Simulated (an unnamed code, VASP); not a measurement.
# Two plane-wave programs on In3S2

```
CELL_PARAMETERS angstrom
5.32822 0.00000 0.00000
0.00000 5.32822 0.00000
0.00000 0.00000 5.37022
ATOMIC_POSITIONS crystal
In 0.00000 0.50000 0.50000
In 0.50000 0.00000 0.50000
In 0.00000 0.00000 0.50000
S 0.00000 0.50000 0.00000
S 0.50000 0.00000 0.00000
```

Alike in both runs: task relaxation of cell and atoms; functional PBE; k mesh 4 × 4 × 4; occupations gaussian, width 0.1 eV; no spin polarisation.

|  | VASP | unnamed code |
| --- | --- | --- |
| version | VASP 6.6.1 | unnamed code |
| potentials or method | VASP PAW PBE potentials, release 64 (In_d, S), cutoff 600 eV | scalar-relativistic, plane waves, PAW |
| valence electrons in the cell | 51 | 51 |

The unnamed code gave:

* gap on the k mesh at the Fermi level, each at its own relaxed structure (eV): none
* relaxed volume (Å³/atom): 37.38
* relaxed cell length with the largest relative difference (Å): 6.136

Question: What did VASP give for the same quantities?

Answer: gap on the k mesh at the Fermi level, each at its own relaxed structure (eV): none; relaxed volume (Å³/atom): 38.03; relaxed cell length with the largest relative difference (Å): 6.193.

A gap of «none» marks a metal or a gap that the smearing closes.

Noted on VASP's run: the volume moved by over 15 %.

How long it took:

- unnamed code: 19 s of wall time on 1 thread of an Intel Xeon 6975P-C (Granite Rapids), started by `dft run input.yaml --threads 1 --pin off --max-ram 2560MiB --backend cpu --events-out ev --progress --plain --runs-dir out`.

Each time is that of a single run on a shared host, so it is rough. The unnamed code's time covers its whole relaxation, of 6 steps. The unnamed code was a development build.
